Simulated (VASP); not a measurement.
# Si2Sn: single point with PBE

Crystal: Si2Sn.

```
Si Sn
1.0
     4.11879    0.00000    0.00000
    -2.05940    3.56698    0.00000
     0.00000    0.00000   10.10696
Si Sn
4 2
Direct
  0.00000 0.00000 0.88448
  0.66667 0.33333 0.53442
  0.33333 0.66667 0.46558
  0.00000 0.00000 0.11552
  0.33333 0.66667 0.20761
  0.66667 0.33333 0.79239
```

```yaml
Program: VASP 6.6.1
Task: single point
Functional: PBE
Potentials_or_basis: VASP PAW PBE potentials, release 64 (Si, Sn_d)
Cutoff: 500 eV
k_mesh: 6 × 6 × 2
Occupations: methfessel-paxton, width 0.05 eV
Spin: no spin polarisation
Dipole_correction: no
Further_INCAR_settings: ALGO = Normal; EDIFF = 1e-06; NBANDS = 31
```

```json
{
  "Pressure": "1.5 GPa",
  "Largest force": "0.117 eV/Å",
  "Band gap on the k mesh": "zero (filled and empty bands touch)"
}
```

Forces on the atoms (eV/Å):
```
Si   0.000  0.000  0.079
Si   0.000  0.000 -0.117
Si   0.000  0.000  0.117
Si   0.000  0.000 -0.079
Sn   0.000  0.000  0.061
Sn   0.000  0.000 -0.061
```

Stress tensor (GPa, compression positive):
```
1.58 0.00 0.00
0.00 1.58 0.00
0.00 0.00 1.39
```

Levels at points of the mesh, in eV from the Fermi level:
```tsv
k point	band 18	band 19	band 20	band 21	band 22	band 23	band 24	band 25	band 26	band 27
(0.00, 0.00, 0.00)	-1.12	-1.12	-0.36	-0.02	-0.01	-0.01	1.00	1.35	1.87	1.87
(0.50, 0.00, 0.00)	-3.14	-2.93	-2.91	-2.27	-1.66	0.31	0.44	1.24	1.95	3.30
(0.00, 0.00, 0.50)	-1.79	-0.97	-0.97	-0.24	-0.24	0.03	1.08	1.89	2.20	2.20
(0.50, 0.00, 0.50)	-3.66	-3.01	-2.61	-1.54	-1.36	0.22	0.76	1.00	2.24	2.25
```

Wall time 56 s on 1 thread of Intel Xeon 8481C (shared host), peak memory 0.27 GiB.

Caveat: semilocal functionals underestimate gaps, and a narrow one can read as zero; spin-orbit coupling is left out, which moves the levels of the heavy elements.
